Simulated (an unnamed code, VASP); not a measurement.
## GaN in VASP and in the unnamed code

Contents of INCAR:

```
SYSTEM = GaN
  PREC = Accurate
  ENCUT = 520
  EDIFF = 1E-6
  ISMEAR = 0
  SIGMA = 0.04
  LREAL = .FALSE.
  LASPH = .TRUE.
  NELM = 120
  ALGO = Normal
  ISIF = 2
  LWAVE = .FALSE.
  LCHARG = .FALSE.
  LDIPOL = .TRUE.
  IDIPOL = 3
  DIPOL = 0.5 0.5 0.640
  GGA = PS
  IVDW = 12
  NBANDS = 16
  GGA_COMPAT = .FALSE.
  NELMDL = -8
```

The input KPOINTS:

```
Automatic mesh
0
G
  12 12 1
  0 0 0
```

The input POSCAR:

```
GaN
1.0
    3.1786996206      0.0000000000      0.0000000000
   -1.5893498103      2.7528346225      0.0000000000
    0.0000000000      0.0000000000     21.3400000000
Ga N
1 1
Direct
    0.3333333333      0.6666666667      0.6398443390
    0.0000000000      0.0000000000      0.6411242143
```

Input for the unnamed code:

```yaml
crystal:
  lattice:
    - [3.1786996206, 0.0, 0.0]
    - [-1.5893498103, 2.7528346225, 0.0]
    - [0.0, 0.0, 21.34]
  atoms:
    - { symbol: Ga, position: [0.3333333333, 0.6666666667, 0.639844339] }
    - { symbol: "N", position: [0.0, 0.0, 0.6411242143] }
basis:
  ecutwfc: 420
kpoints:
  mp_grid: { grid: [12, 12, 1] }
hamiltonian:
  xc: pbesol
  dispersion: d3bj
  pseudopotentials: { kind: paw, paw: { folder: soft_1 } }
scf:
  occupations: { method: gaussian, width: 0.04 }
  n_extra_bands: 6
  max_iter: 160
output:
  forces: true
  eigenvalues: true
  write_density: true
  write_potential: true
  elf: true
  volumetric_format: npy
efield:
  axis: 3
  dipole_correction: true
```

Alike in both runs: task single point; functional PBEsol; dispersion D3(BJ); k mesh 12 × 12 × 1; occupations gaussian, width 0.04 eV; no spin polarisation.

|  | VASP | unnamed code |
| --- | --- | --- |
| version | VASP 6.6.1 | unnamed code |
| potentials or method | VASP PAW PBE potentials, release 64 (Ga_d, N), cutoff 520 eV | scalar-relativistic, plane waves, PAW |
| valence electrons in the cell | 18 | 18 |

```csv
,VASP,unnamed code,unnamed code less VASP
gap on the k mesh at the Fermi level (eV),2.36,2.35,-0.005
least direct gap on the mesh (eV),2.60,2.59,-0.012
rms of the force components (eV/Å),0.060,0.058,-0.0017
```

VASP's potentials were made for PBE, not for PBEsol, and the unnamed code warns of the same on its side. Atom by atom the forces differ by 0.002 eV/Å (rms over components). The unnamed code's warnings: xc potential rough in thin density.

Time and hardware:

|  | VASP | unnamed code |
| --- | --- | --- |
| wall time | not given | 2.1 s |
| run on | 1 core | 2 threads |
| processor | Intel Xeon 6975P-C (Granite Rapids) | Intel Xeon 6975P-C (Granite Rapids) |
| launch command | `mpirun -np 1 vasp_std > vasp.out` | `dft run input.yaml --threads 2 --pin off --max-ram 5120MiB --backend cpu --events-out ev --progress --plain --runs-dir out` |

Each run was timed once on a host shared with other jobs, which can slow it. A run may also have computed things that aren't shown. The unnamed code was a development build.
